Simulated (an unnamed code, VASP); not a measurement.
**AlNi3: VASP beside the unnamed code**

```
CELL_PARAMETERS angstrom
0.00000 2.77014 2.77014
2.77014 0.00000 2.77014
2.77014 2.77014 0.00000
ATOMIC_POSITIONS crystal
Al 0.50000 0.50000 0.50000
Ni 0.25000 0.25000 0.25000
Ni 0.00000 0.00000 0.00000
Ni 0.75000 0.75000 0.75000
```

Alike in both runs: task single point; functional PBEsol; k mesh 14 × 14 × 14; occupations gaussian, width 0.1 eV; no spin polarisation.

```csv
,VASP,unnamed code
version,VASP 6.6.1,unnamed code
potentials or method,"VASP PAW PBE potentials, release 64 (Al, Ni)","scalar-relativistic, plane waves, PAW"
plane-wave cutoff (eV),520,420
valence electrons in the cell,33,57
```

```tsv
	VASP	unnamed code	unnamed code less VASP
gap on the k mesh at the Fermi level (eV)	none	none	-
pressure (GPa)	6.6	6.6	-0.04
```

VASP's potentials were made for PBE, not for PBEsol. A gap of «none» marks a metal or a gap that the smearing closes. With one functional, cell and mesh, what is left measures potentials, basis and numerics. VASP's potentials hold 33 valence electrons a cell and the unnamed code's 57, so a difference there can come from the potentials and not from the codes.

Time and hardware:

- unnamed code: 15 s of wall time on 1 thread of an Intel Xeon at 2.5 GHz (Skylake/Cascade Lake), started by `dft run input.yaml --threads 1 --pin off --max-ram 2560MiB --backend cpu --events-out ev --progress --plain --runs-dir out`.

Each time is that of a single run on a host shared with other jobs, which can slow it. A time includes anything else that the run computed. The unnamed code was a development build. These times show the scale of the cost.
